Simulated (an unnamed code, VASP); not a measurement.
Two plane-wave programs on HfN

Contents of INCAR:

```
PREC = Accurate
ENCUT = 520
EDIFF = 1E-6
ISMEAR = 1
SIGMA = 0.15
LREAL = False
LASPH = True
NELM = 100
ALGO = Normal
ISIF = 2
LWAVE = False
LCHARG = False
GGA = PS
NBANDS = 14
```

File KPOINTS:

```
regular mesh
0
Gamma
  22 22 22
```

Contents of POSCAR:

```
HfN
1.0
    0.0000000000      2.3605281007      2.5065401481
    2.3605281007      0.0000000000      2.5065401481
    2.3605281007      2.3605281007      0.0000000000
Hf N
1 1
Direct
    0.0000000000      0.0000000000      0.0000000000
    0.7500000000      0.7500000000      0.7500000000
```

Input for the unnamed code:

```yaml
crystal:
  lattice:
    - [0.0, 2.3605281007, 2.5065401481]
    - [2.3605281007, 0.0, 2.5065401481]
    - [2.3605281007, 2.3605281007, 0.0]
  atoms:
    - { symbol: Hf, position: [0.0, 0.0, 0.0] }
    - { symbol: "N", position: [0.75, 0.75, 0.75] }
basis:
  ecutwfc: 420
kpoints:
  mp_grid: { grid: [22, 22, 22] }
hamiltonian:
  xc: pbesol
scf:
  occupations: { method: cold, width: 0.05 }
  mixing: { preconditioner: resta }
  convergence: { dr2_threshold: 1.0e-06 }
output:
  forces: true
  eigenvalues: true
  stress: true
```

Alike in both runs: task single point; functional PBEsol; k mesh 22 × 22 × 22; no spin polarisation.

|  | VASP | unnamed code |
| --- | --- | --- |
| version | VASP 6.6.1 | unnamed code |
| potentials or method | VASP PAW PBE potentials, release 64 (Hf_pv, N) | scalar-relativistic, plane waves, PAW |
| plane-wave cutoff (eV) | 520 | 420 |
| occupations | methfessel-paxton of order 1, width 0.15 eV | cold, width 0.05 eV |
| valence electrons in the cell | 15 | 31 |

VASP gave:

* gap on the k mesh at the Fermi level (eV): none
* pressure (GPa): 5.8
* traceless stress, the component that is largest in VASP (GPa): -6.54

Problem. What did the unnamed code give for the same quantities?

Solution. gap on the k mesh at the Fermi level (eV): none; pressure (GPa): 6.5; traceless stress, the component that is largest in VASP (GPa): -6.57.

VASP's potentials were made for PBE, not for PBEsol. A gap of «none» marks a metal or a gap that the smearing closes. VASP's potentials hold 15 valence electrons a cell and the unnamed code's 31, so a difference there can come from the potentials and not from the codes. The unnamed code's warnings: force scf threshold loose, stress scf threshold loose.

Spin-orbit coupling is off throughout.

Cost of the runs:

- unnamed code: 21 s of wall time on 2 threads of an Intel Xeon Platinum 8259CL (Skylake/Cascade Lake), started by `dft run input.yaml --threads 2 --pin off --max-ram 5120MiB --backend cpu --events-out ev --progress --plain --runs-dir out`.

Each time is that of a single run on a host shared with other jobs, which can slow it. A run may also have computed things that aren't shown. The unnamed code was a development build. These times show the scale of the cost.
